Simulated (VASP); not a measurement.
# MgTe in VASP: a series of runs

MgTe is run at these levels: PBE; tasks: single point.

Everything below comes from runs of VASP 6.6.1. Logs are shortened: lines on timing, memory, paths and dates and some standing lists are left out, and cuts for length are marked.

**1. The cell of the first run**

The cell holds layers a few Å apart, 4 atoms: a = 4.520 Å, b = 4.520 Å, c = 9.330 Å, α = 90.00°, β = 90.00°, γ = 120.00°.

**2. Single point, PBE**

Contents of INCAR:

```
SYSTEM = MgTe
  PREC = Accurate
  ENCUT = 520
  EDIFF = 1E-6
  ISMEAR = 1
  SIGMA = 0.15
  LREAL = .FALSE.
  LASPH = .TRUE.
  NELM = 120
  ALGO = Normal
  ISIF = 2
  LWAVE = .FALSE.
  LCHARG = .FALSE.
  GGA = PE
  NBANDS = 16
  GGA_COMPAT = .FALSE.
  NELMDL = -8
```

Contents of KPOINTS:

```
regular mesh
0
G
  4 4 2
  0 0 0
```

Contents of POSCAR:

```
MgTe
1.0
    4.5200000000      0.0000000000      0.0000000000
   -2.2600000000      3.9144348300      0.0000000000
    0.0000000000      0.0000000000      9.3300000000
Mg Te
2 2
Direct
    0.3333333333      0.6666666667      0.0000000000
    0.6666666667      0.3333333333      0.3928188639
    0.3333333333      0.6666666667      0.3024705252
    0.6666666667      0.3333333333      0.6952893891
```

Potentials or basis: VASP PAW PBE potentials, release 64 (Mg, Te).

Run with:

```bash
> cat potpaw_PBE.64/Mg/POTCAR potpaw_PBE.64/Te/POTCAR > POTCAR
> mpirun -np 1 vasp_std > vasp.out
```

OUTCAR:

```text
SYSTEM = MgTe
   PREC = Accurate
   ENCUT = 520
   EDIFF = 1E-6
   ISMEAR = 1
   LREAL = .FALSE.
   LASPH = .TRUE.
   NELM = 120
   ISIF = 2
   GGA = PE
   NELMDL = -8

 ion  position               nearest neighbor table
   1  0.333  0.667  0.000-   3 2.82
   2  0.667  0.333  0.393-   3 2.74   3 2.74   3 2.74   4 2.82
   3  0.333  0.667  0.302-   2 2.74   2 2.74   2 2.74   1 2.82
   4  0.667  0.333  0.695-   2 2.82

  LATTYP: Found a hexagonal cell.
 ALAT       =     4.5200000000
 C/A-ratio  =     2.0641592920

  Lattice vectors:

 A1 = (   4.5200000000,   0.0000000000,   0.0000000000)
 A2 = (  -2.2600000000,   3.9144348300,   0.0000000000)
 A3 = (   0.0000000000,   0.0000000000,   9.3300000000)

Analysis of symmetry for initial positions (statically):
=====================================================================
 Subroutine PRICEL returns:
 Original cell was already a primitive cell.

 Routine SETGRP: Setting up the symmetry group for a
 hexagonal supercell.

 Subroutine GETGRP returns: Found  6 space group operations
 (whereof  6 operations were pure point group operations)
 out of a pool of 24 trial point group operations.

The static configuration has the point symmetry C_3v.

Analysis of symmetry for dynamics (positions and initial velocities):
=====================================================================
 Subroutine PRICEL returns:
 Original cell was already a primitive cell.

 Routine SETGRP: Setting up the symmetry group for a
 hexagonal supercell.

 Subroutine GETGRP returns: Found  6 space group operations
 (whereof  6 operations were pure point group operations)
 out of a pool of 24 trial point group operations.

The dynamic configuration has the point symmetry C_3v.

 Subroutine INISYM returns: Found  6 space group operations
 (whereof  6 operations are pure point group operations),
 and found     1 'primitive' translations

----------------------------------------------------------------------------------------

                                     Primitive cell

  volume of cell :     165.0780

  direct lattice vectors                    reciprocal lattice vectors
     4.520000000  0.000000000  0.000000000     0.221238938  0.127732360  0.000000000
    -2.260000000  3.914434830  0.000000000     0.000000000  0.255464721  0.000000000
     0.000000000  0.000000000  9.330000000     0.000000000  0.000000000  0.107181136

  length of vectors
     4.520000000  4.520000004  9.330000000     0.255464721  0.255464721  0.107181136

  position of ions in fractional coordinates (direct lattice)
     0.333333333  0.666666667  0.000000000
     0.666666667  0.333333333  0.392818864
     0.333333333  0.666666667  0.302470525
     0.666666667  0.333333333  0.695289389

  ion indices of the primitive-cell ions
   primitive index   ion index
                 1           1
                 2           2
                 3           3
                 4           4

----------------------------------------------------------------------------------------

 KPOINTS: regular mesh

Automatic generation of k-mesh.
 Grid dimensions read from file:
 generate k-points for:    4    4    2

 Generating k-lattice:

  Cartesian coordinates                     Fractional coordinates (reciprocal lattice)
     0.055309735  0.031933090  0.000000000     0.250000000 -0.000000000  0.000000000
     0.000000000  0.063866180  0.000000000     0.000000000  0.250000000  0.000000000
     0.000000000  0.000000000  0.053590568     0.000000000  0.000000000  0.500000000

  Length of vectors
     0.063866180  0.063866180  0.053590568

  Shift w.r.t. Gamma in fractional coordinates (k-lattice)
     0.000000000  0.000000000  0.000000000

 Subroutine IBZKPT returns following result:
 ===========================================

 Found      8 irreducible k-points:

 Following reciprocal coordinates:
            Coordinates               Weight
  0.000000  0.000000  0.000000      1.000000
  0.250000  0.000000  0.000000      6.000000
  0.500000  0.000000  0.000000      3.000000
  0.250000  0.250000  0.000000      6.000000
  0.000000  0.000000  0.500000      1.000000
  0.250000  0.000000  0.500000      6.000000
  0.500000  0.000000  0.500000      3.000000
  0.250000  0.250000  0.500000      6.000000
   k-points           NKPTS =      8   k-points in BZ     NKDIM =      8   number of bands    NBANDS=     16
   number of dos      NEDOS =    301   number of ions     NIONS =      4
   total plane-waves  NPLWV =  90720
   dimension x,y,z NGX =    36 NGY =   36 NGZ =   70
   dimension x,y,z NGXF=    72 NGYF=   72 NGZF=  140
   ions per type =               2   2
   NGX,Y,Z   is equivalent  to a cutoff of  13.24, 13.24, 12.47 a.u.
   NGXF,Y,Z  is equivalent  to a cutoff of  26.48, 26.48, 24.95 a.u.
 SYSTEM =  MgTe
   PREC   = accura    normal or accurate (medium, high low for compatibility)
   ISTART =      0    job   : 0-new  1-cont  2-samecut
   ICHARG =      2    charge: 1-file 2-atom 10-const
   ISPIN  =      1    spin polarized calculation?
   LNONCOLLINEAR =      F non collinear calculations
   LSORBIT =      F    spin-orbit coupling
   LASPH  =      T    aspherical Exc in radial PAW
   ENCUT  =  520.0 eV  38.22 Ry    6.18 a.u.   8.40  8.40 17.35*2*pi/ulx,y,z
   NELM   =    120;   NELMIN=  2; NELMDL= -8     # of ELM steps
   EDIFF  = 0.1E-05   stopping-criterion for ELM
   LREAL  =      F    real-space projection
   EDIFFG = 0.1E-04   stopping-criterion for IOM
   NSW    =      0    number of steps for IOM
   IBRION =     -1    ionic relax: 0-MD 1-quasi-New 2-CG
   NFREE  =      0    steps in history (QN), initial steepest desc. (CG)
   ISIF   =      2    stress and relaxation
   ISYM   =      2    0-nonsym 1-usesym 2-fastsym
   POTIM  = 0.5000    time-step for ionic-motion
   TEBEG  =    0.0;   TEEND  =   0.0 temperature during run
   PSTRESS=    0.0 pullay stress
   NELECT =      16.0000    total number of electrons
   NUPDOWN=      -1.0000    fix difference up-down
   EMIN   =  10.00;   EMAX   =-10.00  energy-range for DOS
   EFERMI =   0.00;   METHOD = LEGACY
   ISMEAR =     1;   SIGMA  =   0.15  broadening in eV -4-tet -1-fermi 0-gaus
   EFERMI_NEDOS =   21; number of points for ismear=-14 and -15
   IALGO  =     38    algorithm
   IMIX   =      4    mixing-type and parameters
     AMIX     =   0.40;   BMIX     =  1.00
     AMIX_MAG =   1.60;   BMIX_MAG =  1.00
  volume/ion in A,a.u.               =      41.27       278.50
  Fermi-wavevector in a.u.,A,eV,Ry     =   0.752001  1.421076  7.694170  0.565506
  Thomas-Fermi vector in A             =   1.849112
   LORBIT       =      0    0 simple, 1 ext, 2 COOP (PROOUT), +10 PAW based schemes
   GGA     = PE    functional components
   LHFCALC =     F    Hartree Fock is set to
   AEXX    =    0.0000 exact exchange contribution
   IVDW    =     0    specifies the selected vdW correction
   LEPSILON=     F    determine dielectric tensor
   LRPA    =     F    only Hartree local field effects (RPA)
 non-spin polarized calculation
 Methfessel and Paxton  Order N= 1 SIGMA  =   0.15
  energy-cutoff  :      520.00
  volume of cell :      165.08
 maximum number of plane-waves:      4486
 NGX is ok and might be reduce to    36
   NGX = 17   NGY = 17   NGZ = 35

 number of electron      16.0000001 magnetization

 Free energy of the ion-electron system (eV)
  ---------------------------------------------------
  ext. energy  EPLUGINS =         0.00000000
  ---------------------------------------------------
  free energy    TOTEN  =        -9.67854445 eV

  energy without entropy =       -9.67435345  energy(sigma->0) =       -9.67714745

 E-fermi :   2.1151     XC(G=0):  -7.2684

 val. band max:        2.0861682609   @ k =   0.2500   0.0000   0.0000
 cond. band min:       2.2168151147   @ k =   0.2500   0.2500   0.5000
 fundamental gap:      0.1306468538
 Fermi energy:         2.1150896736

 k-point     1 :       0.0000    0.0000    0.0000
  band No.  band energies     occupation
      1      -9.9419      2.00000
      2      -7.9245      2.00000
      3      -2.6171      2.00000
      4      -0.1703      2.00000
      5      -0.1703      2.00000
      6       0.0336      2.00000
[... 8 lines left out ...]
     15       6.9017      0.00000
     16       7.2784      0.00000

 k-point     2 :       0.2500    0.0000    0.0000
  band No.  band energies     occupation
      1      -9.7334      2.00000
      2      -7.7859      2.00000
      3      -2.2509      2.00000
      4      -1.7628      2.00000
      5      -0.5197      2.00000
      6       0.0539      2.00000
[... 8 lines left out ...]
     15       6.8484      0.00000
     16       7.3947      0.00000

 k-point     3 :       0.5000    0.0000    0.0000
  band No.  band energies     occupation
      1      -9.4937      2.00000
      2      -7.6379      2.00000
      3      -2.8562      2.00000
      4      -1.5961      2.00000
      5      -0.8071      2.00000
      6      -0.0529      2.00000
[... 8 lines left out ...]
     15       6.8816      0.00000
     16       7.8085      0.00000

 k-point     4 :       0.2500    0.2500    0.0000
  band No.  band energies     occupation
      1      -9.4965      2.00000
      2      -7.6382      2.00000
      3      -2.5405      2.00000
      4      -1.6174      2.00000
      5      -1.4771      2.00000
      6       0.0493      2.00000
[... 8 lines left out ...]
     15       6.6917      0.00000
     16       7.4415      0.00000

 k-point     5 :       0.0000    0.0000    0.5000
  band No.  band energies     occupation
      1      -9.9398      2.00000
      2      -7.9347      2.00000
      3      -2.2763      2.00000
      4      -1.1014      2.00000
      5      -0.1693      2.00000
      6      -0.1693      2.00000
[... 8 lines left out ...]
     15       6.8901      0.00000
     16       7.1062      0.00000

 k-point     6 :       0.2500    0.0000    0.5000
  band No.  band energies     occupation
      1      -9.7320      2.00000
      2      -7.7918      2.00000
      3      -2.0204      2.00000
      4      -1.8529      2.00000
      5      -0.5174      2.00000
      6      -0.4750      2.00000
[... 8 lines left out ...]
     15       7.0609      0.00000
     16       7.1780      0.00000

 k-point     7 :       0.5000    0.0000    0.5000
  band No.  band energies     occupation
      1      -9.4934      2.00000
      2      -7.6385      2.00000
      3      -2.8804      2.00000
      4      -1.6253      2.00000
      5      -0.8040      2.00000
      6       0.0868      2.00000
[... 8 lines left out ...]
     15       6.9522      0.00000
     16       7.5171      0.00000

 k-point     8 :       0.2500    0.2500    0.5000
  band No.  band energies     occupation
      1      -9.4961      2.00000
      2      -7.6391      2.00000
      3      -2.5687      2.00000
      4      -1.6108      2.00000
      5      -1.4772      2.00000
      6       0.1049      2.00000
[... 8 lines left out ...]
     15       6.9720      0.00000
     16       7.5405      0.00000

------------------------ aborting loop because EDIFF is reached ----------------------------------------

  FORCE on cell =-STRESS in cart. coord.  units (eV):
  Direction    XX          YY          ZZ          XY          YZ          ZX
  --------------------------------------------------------------------------------------
  -------------------------------------------------------------------------------------
  Total       -0.0213732     -0.0213732     -4.6750750      0.0000000      0.0000000      0.0000000
  in kB       -0.2074389     -0.2074389    -45.3743084      0.0000000      0.0000000      0.0000000
  external PRESSURE =     -15.2630620 kB  Pullay stress =       0.0000000 kB

 VOLUME and BASIS-vectors are now :
 -----------------------------------------------------------------------------
  energy-cutoff  :      520.00
  volume of cell :      165.08
      direct lattice vectors                 reciprocal lattice vectors
     4.520000000  0.000000000  0.000000000     0.221238938  0.127732360  0.000000000
    -2.260000000  3.914434830  0.000000000     0.000000000  0.255464721  0.000000000
     0.000000000  0.000000000  9.330000000     0.000000000  0.000000000  0.107181136

 POSITION                                       TOTAL-FORCE (eV/Angst)
 -----------------------------------------------------------------------------------
     -0.00000      2.60962      0.00000        -0.000000      0.000000     -1.297560
      2.26000      1.30481      3.66500         0.000000      0.000000      0.809571
     -0.00000      2.60962      2.82205        -0.000000      0.000000     -0.643197
      2.26000      1.30481      6.48705        -0.000000      0.000000      1.131186
 -----------------------------------------------------------------------------------
    total drift:                               -0.000000     -0.000000      0.000520

  FREE ENERGIE OF THE ION-ELECTRON SYSTEM (eV)
  ---------------------------------------------------
  free  energy   TOTEN  =        -9.6785444506 eV

  energy  without entropy=       -9.6743534524  energy(sigma->0) =       -9.67714745
```

Wall time 25 s (1 thread of AMD EPYC 9R45 (Zen 5), shared host); peak memory 0.24 GiB.

What came out:

```
Free energy            : -9.6785 eV
Largest force          : 1.298 eV/Å
Band gap on the k mesh : zero (bands 8 and 9 overlap by 0.25 eV)
```

Forces in eV/Å, atoms in the order of the input:
```
Mg   0.000  0.000 -1.298
Mg   0.000  0.000  0.810
Te   0.000  0.000 -0.643
Te   0.000  0.000  1.131
```

Caveat: the k points lie up to 0.40 Å⁻¹ apart; spin-orbit coupling is left out, which moves the levels of the heavy elements.

**3. Single point, PBE**

This run uses another cell than the first one, of 45.69 Å³/atom.

Contents of INCAR:

```
  ALGO = Normal
  EDIFF = 1E-6
  ENCUT = 520
  GGA = PE
  GGA_COMPAT = F
  ISIF = 2
  ISMEAR = 1
  LASPH = T
  LCHARG = F
  LREAL = F
  LWAVE = F
  NBANDS = 16
  NELM = 120
  NELMDL = -8
  PREC = Accurate
  SIGMA = 0.15
```

Contents of KPOINTS:

```
k-points
0
Gamma
  4 4 2
```

Contents of POSCAR:

```
MgTe
1.0
    4.5200000000      0.0000000000      0.0000000000
   -2.2600000000      3.9144348300      0.0000000000
    0.0000000000      0.0000000000     10.3300000000
Mg Te
2 2
Direct
    0.3333333333      0.6666666667      0.0000000000
    0.6666666667      0.3333333333      0.3547918683
    0.3333333333      0.6666666667      0.2731897386
    0.6666666667      0.3333333333      0.6279816070
```

Potentials or basis: VASP PAW PBE potentials, release 64 (Mg, Te).

Run with:

```bash
> cat potpaw_PBE.64/Mg/POTCAR potpaw_PBE.64/Te/POTCAR > POTCAR
> mpirun -np 1 vasp_std > vasp.out
```

It took 27 s on 1 thread of AMD EPYC 9R45 (Zen 5), shared host; peak memory 0.28 GiB.

Results (log left out):

- Free energy: -8.9667 eV
- Largest force: 0.838 eV/Å
- Band gap on the k mesh: zero (bands 8 and 9 overlap by 0.35 eV)

Forces in eV/Å, atoms in the order of the input:
```
Mg   0.000  0.000 -0.254
Mg   0.000  0.000  0.838
Te   0.000  0.000 -0.598
Te   0.000  0.000  0.014
```

Levels at points of the mesh, in eV from the Fermi level:
```
           k point  band 4  band 5  band 6  band 7  band 8  band 9  band 10  band 11  band 12  band 13
(0.00, 0.00, 0.00)   -1.68   -1.68   -1.59   -1.38    0.36    0.36     2.07     3.95     4.42     4.42
(0.50, 0.00, 0.00)   -3.14   -2.32   -1.67   -1.41   -0.08    0.32     0.74     2.28     3.41     3.82
(0.00, 0.00, 0.50)   -2.49   -1.68   -1.68   -0.22    0.36    0.36     1.73     3.20     4.42     4.42
(0.50, 0.00, 0.50)   -3.16   -2.32   -1.53   -1.38   -0.09    0.17     0.48     2.31     3.94     3.98
```

Caveat: the k points lie up to 0.40 Å⁻¹ apart; spin-orbit coupling is left out, which moves the levels of the heavy elements.

(Continued in part 2 of 2.)
